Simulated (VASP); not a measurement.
# Al12HCl in VASP: a series of runs

Al12HCl is run at these levels: PBEsol; tasks: single point.

Program: VASP 6.6.1. These are calculated values, not measurements. Logs are shortened: lines on timing, memory, paths and dates and some standing lists are left out, and cuts for length are marked.

## Step 1: The cell of the first run

The cell holds a slab with vacuum, 14 atoms: a = 5.728 Å, b = 5.728 Å, c = 17.677 Å, α = 90.00°, β = 90.00°, γ = 60.00°.

## Step 2: Single point, PBEsol

The input, INCAR:

```
PREC = Accurate
ENCUT = 400
EDIFF = 1E-6
ISMEAR = 0
SIGMA = 0.15
LREAL = F
LASPH = T
NELM = 120
ALGO = Normal
ISIF = 2
LWAVE = F
LCHARG = T
GGA = PS
LELF = T
LVHAR = T
NBANDS = 35
GGA_COMPAT = F
NELMDL = -8
```

The input, KPOINTS:

```
regular mesh
0
Gamma
  1 1 1
```

The input, POSCAR:

```
Al12HCl
1.0
    5.7275650000      0.0000000000      0.0000000000
    2.8637820000      4.9602170000      0.0000000000
    0.0000000000      0.0000000000     17.6765370000
Al Cl H
12 1 1
Direct
    0.1666666208      0.1666667003      0.0565721668
    0.6666667081      0.1666667003      0.0565721668
    0.1666666712      0.6666665995      0.0565721668
    0.6666667585      0.6666665995      0.0565721668
   -0.1761156664      0.3289956871      0.1741062743
    0.3107292578      0.3345760881      0.1798998299
   -0.1873291206      0.8294310511      0.1789097039
    0.3177433538      0.8368190343      0.1695549869
   -0.0026906260     -0.0168470452      0.2934644382
    0.4524051981     -0.0192029905      0.2929604368
   -0.0329346262      0.4915395839      0.2957821433
    0.4884477651      0.5153435828      0.2895984660
   -0.4065689523      0.1803046117      0.3845351609
    0.0545933922     -0.3230616725      0.3546813496
```

Potentials or basis: VASP PAW PBE potentials, release 64 (Al, Cl, H).

Launch:

```bash
$ cat potpaw_PBE.64/Al/POTCAR potpaw_PBE.64/Cl/POTCAR potpaw_PBE.64/H/POTCAR > POTCAR
$ mpirun -np 1 vasp_gam > vasp.out
```

OUTCAR:

```text
PREC = Accurate
   ENCUT = 400
   EDIFF = 1E-6
   ISMEAR = 0
   LREAL = F
   LASPH = T
   NELM = 120
   ISIF = 2
   GGA = PS
   NELMDL = -8

 ion  position               nearest neighbor table
   1  0.167  0.167  0.057-   8 2.58   6 2.67   5 2.69   2 2.86   4 2.86   3 2.86   3 2.86   2 2.86
                             4 2.86
   2  0.667  0.167  0.057-   5 2.61   7 2.74   6 2.81   1 2.86   4 2.86   3 2.86   3 2.86   4 2.86
                             1 2.86
   3  0.167  0.667  0.057-   8 2.56   6 2.74   7 2.79   4 2.86   1 2.86   2 2.86   2 2.86   1 2.86
                             4 2.86
   4  0.667  0.667  0.057-   8 2.64   7 2.65   5 2.67   3 2.86   1 2.86   2 2.86   2 2.86   3 2.86
                             1 2.86
   5  0.824  0.329  0.174-   2 2.61  11 2.63  12 2.64   4 2.67   1 2.69   9 2.72   6 2.81   8 2.82
                             7 2.84   7 2.90   8 2.90   6 2.93
   6  0.311  0.335  0.180-  12 2.63  11 2.67  10 2.67   1 2.67   3 2.74   2 2.81   5 2.81   8 2.84
                             7 2.84   7 2.88   8 2.90   5 2.93
   7  0.813  0.829  0.179-   9 2.63   4 2.65  11 2.66  10 2.70   2 2.74   3 2.79   8 2.82   5 2.84
                             6 2.84   6 2.88   5 2.90   8 2.92
   8  0.318  0.837  0.170-   3 2.56  10 2.58   1 2.58   4 2.64  12 2.65   9 2.71   7 2.82   5 2.82
                             6 2.84   6 2.90   5 2.90   7 2.92
   9  0.997  0.983  0.293-  14 1.94  13 2.57  10 2.60   7 2.63   8 2.71   5 2.72  12 2.75  11 2.83
                            11 2.91  12 2.98  10 3.13
  10  0.452  0.981  0.293-  13 2.35  12 2.57   8 2.58   9 2.60   6 2.67   7 2.70  11 2.86  11 2.88
                             9 3.13  12 3.17
  11  0.967  0.492  0.296-  14 1.73   5 2.63   7 2.66   6 2.67  12 2.68   9 2.83  10 2.86  10 2.88
                             9 2.91  12 3.06
  12  0.488  0.515  0.290-  13 2.39  10 2.57   6 2.63   5 2.64   8 2.65  11 2.68   9 2.75   9 2.98
                            11 3.06  10 3.17
  13  0.593  0.180  0.385-  10 2.35  12 2.39   9 2.57
  14  0.055  0.677  0.355-  11 1.73   9 1.94

  LATTYP: Found a hexagonal cell.
 ALAT       =     5.7275649303
 C/A-ratio  =     3.0862220185

  Lattice vectors:

 A1 = (  -2.8637820000,  -4.9602170000,   0.0000000000)
 A2 = (   5.7275650000,   0.0000000000,   0.0000000000)
 A3 = (   0.0000000000,   0.0000000000,  17.6765370000)

Analysis of symmetry for initial positions (statically):
=====================================================================
 Subroutine PRICEL returns:
 Original cell was already a primitive cell.

 Routine SETGRP: Setting up the symmetry group for a
 hexagonal supercell.

 Subroutine GETGRP returns: Found  1 space group operations
 (whereof  1 operations were pure point group operations)
 out of a pool of 24 trial point group operations.

The static configuration has the point symmetry C_1 .

Analysis of symmetry for dynamics (positions and initial velocities):
=====================================================================
 Subroutine PRICEL returns:
 Original cell was already a primitive cell.

 Routine SETGRP: Setting up the symmetry group for a
 hexagonal supercell.

 Subroutine GETGRP returns: Found  1 space group operations
 (whereof  1 operations were pure point group operations)
 out of a pool of 24 trial point group operations.

The dynamic configuration has the point symmetry C_1 .

 Subroutine INISYM returns: Found  1 space group operations
 (whereof  1 operations are pure point group operations),
 and found     1 'primitive' translations

----------------------------------------------------------------------------------------

                                     Primitive cell

  volume of cell :     502.1898

  direct lattice vectors                    reciprocal lattice vectors
     5.727565000  0.000000000  0.000000000     0.174594265 -0.100802024  0.000000000
     2.863782000  4.960217000  0.000000000     0.000000000  0.201604083  0.000000000
     0.000000000  0.000000000 17.676537000     0.000000000  0.000000000  0.056572167

  length of vectors
     5.727565000  5.727564930 17.676537000     0.201604081  0.201604083  0.056572167

  position of ions in fractional coordinates (direct lattice)
     0.166666621  0.166666700  0.056572167
     0.666666708  0.166666700  0.056572167
     0.166666671  0.666666599  0.056572167
     0.666666758  0.666666599  0.056572167
     0.823884334  0.328995687  0.174106274
     0.310729258  0.334576088  0.179899830
     0.812670879  0.829431051  0.178909704
     0.317743354  0.836819034  0.169554987
     0.997309374  0.983152955  0.293464438
     0.452405198  0.980797010  0.292960437
     0.967065374  0.491539584  0.295782143
     0.488447765  0.515343583  0.289598466
     0.593431048  0.180304612  0.384535161
     0.054593392  0.676938327  0.354681350

  ion indices of the primitive-cell ions
   primitive index   ion index
                 1           1
                 2           2
                 3           3
                 4           4
                 5           5
                 6           6
                 7           7
                 8           8
                 9           9
                10          10
                11          11
                12          12
                13          13
                14          14

----------------------------------------------------------------------------------------

 KPOINTS: regular mesh

Automatic generation of k-mesh.
 Grid dimensions read from file:
 generate k-points for:    1    1    1

 Generating k-lattice:

  Cartesian coordinates                     Fractional coordinates (reciprocal lattice)
     0.174594265 -0.100802024  0.000000000     1.000000000  0.000000000  0.000000000
     0.000000000  0.201604083  0.000000000     0.000000000  1.000000000  0.000000000
     0.000000000  0.000000000  0.056572167     0.000000000  0.000000000  1.000000000

  Length of vectors
     0.201604081  0.201604083  0.056572167

  Shift w.r.t. Gamma in fractional coordinates (k-lattice)
     0.000000000  0.000000000  0.000000000

 Subroutine IBZKPT returns following result:
 ===========================================

 Found      1 irreducible k-points:

 Following reciprocal coordinates:
            Coordinates               Weight
  0.000000  0.000000  0.000000      1.000000
   k-points           NKPTS =      1   k-points in BZ     NKDIM =      1   number of bands    NBANDS=     35
   number of dos      NEDOS =    301   number of ions     NIONS =     14
   total plane-waves  NPLWV = 192000
   dimension x,y,z NGX =    40 NGY =   40 NGZ =  120
   dimension x,y,z NGXF=    80 NGYF=   80 NGZF=  240
   ions per type =              12   1   1
   NGX,Y,Z   is equivalent  to a cutoff of  11.61, 11.61, 11.29 a.u.
   NGXF,Y,Z  is equivalent  to a cutoff of  23.22, 23.22, 22.57 a.u.
 SYSTEM =  unknown system
   PREC   = accura    normal or accurate (medium, high low for compatibility)
   ISTART =      0    job   : 0-new  1-cont  2-samecut
   ICHARG =      2    charge: 1-file 2-atom 10-const
   ISPIN  =      1    spin polarized calculation?
   LNONCOLLINEAR =      F non collinear calculations
   LSORBIT =      F    spin-orbit coupling
   LASPH  =      T    aspherical Exc in radial PAW
   ENCUT  =  400.0 eV  29.40 Ry    5.42 a.u.   9.34  9.34 28.83*2*pi/ulx,y,z
   NELM   =    120;   NELMIN=  2; NELMDL= -8     # of ELM steps
   EDIFF  = 0.1E-05   stopping-criterion for ELM
   LREAL  =      F    real-space projection
   EDIFFG = 0.1E-04   stopping-criterion for IOM
   NSW    =      0    number of steps for IOM
   IBRION =     -1    ionic relax: 0-MD 1-quasi-New 2-CG
   NFREE  =      0    steps in history (QN), initial steepest desc. (CG)
   ISIF   =      2    stress and relaxation
   ISYM   =      2    0-nonsym 1-usesym 2-fastsym
   POTIM  = 0.5000    time-step for ionic-motion
   TEBEG  =    0.0;   TEEND  =   0.0 temperature during run
   PSTRESS=    0.0 pullay stress
   NELECT =      44.0000    total number of electrons
   NUPDOWN=      -1.0000    fix difference up-down
   EMIN   =  10.00;   EMAX   =-10.00  energy-range for DOS
   EFERMI =   0.00;   METHOD = LEGACY
   ISMEAR =     0;   SIGMA  =   0.15  broadening in eV -4-tet -1-fermi 0-gaus
   EFERMI_NEDOS =   21; number of points for ismear=-14 and -15
   IALGO  =     38    algorithm
   IMIX   =      4    mixing-type and parameters
     AMIX     =   0.40;   BMIX     =  1.00
     AMIX_MAG =   1.60;   BMIX_MAG =  1.00
  volume/ion in A,a.u.               =      35.87       242.07
  Fermi-wavevector in a.u.,A,eV,Ry     =   0.727115  1.374048  7.193348  0.528696
  Thomas-Fermi vector in A             =   1.818258
   LORBIT       =      0    0 simple, 1 ext, 2 COOP (PROOUT), +10 PAW based schemes
   GGA     = PS    functional components
   LHFCALC =     F    Hartree Fock is set to
   AEXX    =    0.0000 exact exchange contribution
   IVDW    =     0    specifies the selected vdW correction
   LEPSILON=     F    determine dielectric tensor
   LRPA    =     F    only Hartree local field effects (RPA)
 non-spin polarized calculation
 Gauss-broadening in eV      SIGMA  =   0.15
  energy-cutoff  :      400.00
  volume of cell :      502.19
 maximum number of plane-waves:      4583
 NGX is ok and might be reduce to    40

 number of electron      44.0000000 magnetization

 Free energy of the ion-electron system (eV)
  ---------------------------------------------------
  ext. energy  EPLUGINS =         0.00000000
  ---------------------------------------------------
  free energy    TOTEN  =       -60.02791655 eV

  energy without entropy =      -59.86977391  energy(sigma->0) =      -59.94884523

 E-fermi :   1.1123     XC(G=0):  -5.2033

 val. band max:        1.0732250131   @ k =   0.0000   0.0000   0.0000
 cond. band min:       1.1514094983   @ k =   0.0000   0.0000   0.0000
 fundamental gap:      0.0781844852
 Fermi energy:         1.1123172557

 k-point     1 :       0.0000    0.0000    0.0000
  band No.  band energies     occupation
      1     -16.6029      2.00000
      2      -9.6338      2.00000
      3      -7.7654      2.00000
      4      -5.6369      2.00000
      5      -5.4307      2.00000
      6      -5.3839      2.00000
[... 26 lines left out ...]
     33       4.9022      0.00000
     34       5.0092      0.00000
 [bands above 34 left out]

------------------------ aborting loop because EDIFF is reached ----------------------------------------

  FORCE on cell =-STRESS in cart. coord.  units (eV):
  Direction    XX          YY          ZZ          XY          YZ          ZX
  --------------------------------------------------------------------------------------
  -------------------------------------------------------------------------------------
  Total        8.7667644      5.2420238      0.4188593      2.5843090      0.0874702      1.5019914
  in kB       27.9693279     16.7240588      1.3363211      8.2449330      0.2790633      4.7919263
  external PRESSURE =      15.3432359 kB  Pullay stress =       0.0000000 kB

 VOLUME and BASIS-vectors are now :
 -----------------------------------------------------------------------------
  energy-cutoff  :      400.00
  volume of cell :      502.19
      direct lattice vectors                 reciprocal lattice vectors
     5.727565000  0.000000000  0.000000000     0.174594265 -0.100802024  0.000000000
     2.863782000  4.960217000  0.000000000     0.000000000  0.201604083  0.000000000
     0.000000000  0.000000000 17.676537000     0.000000000  0.000000000  0.056572167

 POSITION                                       TOTAL-FORCE (eV/Angst)
 -----------------------------------------------------------------------------------
      1.43189      0.82670      1.00000         0.063487      0.253652     -0.022443
      4.29567      0.82670      1.00000        -0.191333     -0.203070      0.123379
      2.86378      3.30681      1.00000        -0.471127     -0.057545     -0.226655
      5.72757      3.30681      1.00000         0.317527      0.003305      0.016872
      5.66102      1.63189      3.07760         0.002814     -0.005026      0.001247
      2.73788      1.65957      3.18001         0.004773      0.002150     -0.003641
      7.02993      4.11416      3.16250         0.007217     -0.002438     -0.007590
      4.21636      4.15080      2.99714         0.000118     -0.010390      0.007183
      8.52769      4.87665      5.18744        -0.015570     -0.010893      0.025200
      5.39997      4.86497      5.17853         0.000569      0.015111      0.017971
      6.94659      2.43814      5.22840         0.005323     -0.005918      0.015987
      4.27345      2.55622      5.11910         0.004882     -0.011256      0.013792
      3.91527      0.89435      6.79725         0.117068      0.009942      0.027442
      2.25129      3.35776      6.26954         0.154253      0.022377      0.011256
 -----------------------------------------------------------------------------------
    total drift:                               -0.000394      0.000067     -0.000689

  FREE ENERGIE OF THE ION-ELECTRON SYSTEM (eV)
  ---------------------------------------------------
  free  energy   TOTEN  =       -60.0279165454 eV

  energy  without entropy=      -59.8697739104  energy(sigma->0) =      -59.94884523
```

Wall time 80 s (1 thread of Intel Xeon (Emerald Rapids), shared host); peak memory 0.43 GiB.

What came out:

* Free energy: -60.0279 eV
* Largest force: 0.526 eV/Å

Forces on the atoms (eV/Å):
```
Al   0.063  0.254 -0.022
Al  -0.191 -0.203  0.123
Al  -0.471 -0.058 -0.227
Al   0.318  0.003  0.017
Al   0.003 -0.005  0.001
Al   0.005  0.002 -0.004
Al   0.007 -0.002 -0.008
Al   0.000 -0.010  0.007
Al  -0.016 -0.011  0.025
Al   0.001  0.015  0.018
Al   0.005 -0.006  0.016
Al   0.005 -0.011  0.014
Cl   0.117  0.010  0.027
H    0.154  0.022  0.011
```

Levels at points of the mesh, in eV from the Fermi level:
```tsv
k point	band 19	band 20	band 21	band 22	band 23	band 24	band 25	band 26
(0.00, 0.00, 0.00)	-2.38	-1.55	-0.86	-0.04	0.04	0.90	0.97	1.06
```

Caveat: the k points lie up to 1.27 Å⁻¹ apart, too coarse for converged energies, forces and pressures; there is no dipole correction, which matters where the two faces differ; the PAW data sets were made with another functional, which shifts forces and pressure a little.

## Step 3: Single point, PBEsol

The input, INCAR:

```
SYSTEM = Al12HCl
PREC     = Accurate       ! precision mode
ENCUT    = 400            ! plane-wave cutoff, eV
EDIFF    = 1E-6           ! SCF threshold, eV
ISMEAR   = 0              ! smearing method
SIGMA    = 0.15           ! smearing width, eV
LREAL    = .False.        ! projectors in reciprocal space
LASPH    = .True.         ! aspherical terms in the spheres
NELM     = 120            ! most SCF steps
ALGO     = Normal         ! electronic algorithm
ISIF     = 2              ! what is computed and relaxed
LWAVE    = .False.        ! write WAVECAR
LCHARG   = .False.        ! write CHGCAR
GGA      = PS             ! functional
NBANDS   = 35             ! bands
GGA_COMPAT= .False.      
NELMDL   = -8
```

The input, KPOINTS:

```
regular mesh
0
Gamma
  3 3 1
  0 0 0
```

The input, POSCAR:

```
Al12HCl
1.0
    5.7275650000      0.0000000000      0.0000000000
    2.8637820000      4.9602170000      0.0000000000
    0.0000000000      0.0000000000     17.6765370000
Al Cl H
12 1 1
Direct
    0.1666666208      0.1666667003      0.0565722234
    0.6666667081      0.1666667003      0.0565722234
    0.1666666712      0.6666665995      0.0565722234
    0.6666667585      0.6666665995      0.0565722234
   -0.1674554907      0.3339759127      0.1902084102
    0.3323542647      0.3337325766      0.1900484241
   -0.1674795689      0.8339242013      0.1894895476
    0.3324587150      0.8341522155      0.1901392224
   -0.0013679695      0.0006806154      0.3233676936
    0.5015403472     -0.0004794145      0.3234014672
   -0.0018675814      0.5023338697      0.3231401603
    0.4986965065      0.5007704300      0.3239886297
    0.2412135249      0.1595819296      0.5171980236
    0.1707204245      0.1683545297      0.4454908221
```

Potentials or basis: VASP PAW PBE potentials, release 64 (Al, Cl, H).

Launch:

```bash
$ cat potpaw_PBE.64/Al/POTCAR potpaw_PBE.64/Cl/POTCAR potpaw_PBE.64/H/POTCAR > POTCAR
$ mpirun -np 1 vasp_std > vasp.out
```

It took 3.5 min on 1 thread of Intel Xeon (Emerald Rapids), shared host; peak memory 0.46 GiB.

The run converged. Its results:

```yaml
Free_energy: -52.1788 eV
Largest_force: 0.074 eV/Å
Band_gap_on_the_k_mesh: zero (bands 22 and 23 overlap by 0.12 eV)
```

Forces on the atoms (eV/Å):
```
Al  -0.008  0.000  0.002
Al   0.004 -0.005 -0.003
Al  -0.005  0.008  0.001
Al   0.004  0.003 -0.006
Al  -0.003 -0.002 -0.001
Al   0.004 -0.002 -0.003
Al   0.000  0.002 -0.002
Al   0.001 -0.002 -0.002
Al   0.001 -0.001  0.003
Al   0.001  0.001  0.007
Al   0.001 -0.002  0.009
Al  -0.002  0.001 -0.001
Cl  -0.019 -0.002 -0.072
H    0.020 -0.001  0.068
```

Levels at points of the mesh, in eV from the Fermi level:
```tsv
k point	band 18	band 19	band 20	band 21	band 22	band 23	band 24	band 25	band 26	band 27
(0.00, 0.00, 0.00)	-2.43	-2.42	-2.41	-0.25	-0.21	-0.20	-0.01	-0.01	0.00	0.69
```

Caveat: the k points lie up to 0.42 Å⁻¹ apart; there is no dipole correction, which matters where the two faces differ; the PAW data sets were made with another functional, which shifts forces and pressure a little.

The gap in the log of VASP goes by the Fermi energy; the results here count the filled bands.